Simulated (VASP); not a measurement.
Wanted: the native input for a VASP 6.6.1 run.

* Task: single point
* Functional: PBE
* Potentials or basis: VASP PAW PBE potentials, release 64 (Pb_d, Se)
* Cutoff: 400 eV
* k mesh: 10 × 10 × 10
* Occupations: fermi-dirac, width 0.1 eV
* Spin: no spin polarisation
* Dipole correction: no
* k mesh for the DOS: 15 × 15 × 15
* Occupations for the DOS: tetrahedron
* Further INCAR settings: ALGO = Normal; EDIFF = 1e-06; NBANDS = 17

Crystal: PbSe.

```
Pb Se
1.0
     0.00000    3.01448    3.01448
     3.01448    0.00000    3.01448
     3.01448    3.01448    0.00000
Pb Se
1 1
Direct
  0.00000 0.00000 0.00000
  0.50000 0.50000 0.50000
```

These files were run (other wordings do the same):

POSCAR

```
PbSe
1.0
    0.0000000000      3.0144820000      3.0144820000
    3.0144820000      0.0000000000      3.0144820000
    3.0144820000      3.0144820000      0.0000000000
Pb Se
1 1
Direct
    0.0000000000      0.0000000000      0.0000000000
    0.5000000000      0.5000000000      0.5000000000
```

INCAR.step1

```
PREC = Accurate
ENCUT = 400
EDIFF = 1E-6
ISMEAR = -1
SIGMA = 0.1
LREAL = F
LASPH = T
NELM = 120
ALGO = Normal
ISIF = 2
LWAVE = F
LCHARG = T
GGA = PE
NBANDS = 17
GGA_COMPAT = F
NEDOS = 2001
LORBIT = 11
```

KPOINTS.step1

```
Automatic mesh
0
Gamma
  10 10 10
```

INCAR.step2

```
PREC = Accurate
ENCUT = 400
EDIFF = 1E-6
ISMEAR = -5
SIGMA = 0.1
LREAL = F
LASPH = T
NELM = 120
ALGO = Normal
ISIF = 2
LWAVE = F
LCHARG = F
GGA = PE
LORBIT = 11
NBANDS = 17
NEDOS = 1001
ICHARG = 11
GGA_COMPAT = F
```

KPOINTS.step2

```
Automatic mesh
0
Gamma
  15 15 15
```

Potentials or basis: VASP PAW PBE potentials, release 64 (Pb_d, Se).

Command:

```sh
$ cat potpaw_PBE.64/Pb_d/POTCAR potpaw_PBE.64/Se/POTCAR > POTCAR
$ cp INCAR.step1 INCAR
$ cp KPOINTS.step1 KPOINTS
$ mpirun -np 1 vasp_std > vasp.out
$ cp INCAR.step2 INCAR
$ cp KPOINTS.step2 KPOINTS
$ mpirun -np 1 vasp_std > vasp.out
```

It gave:

The valence electrons inside the program's atomic spheres are Pb 11.88; Se 3.84.

It took 60 s on 1 thread of Intel Xeon 8481C (shared host), peak memory 0.2 GiB.
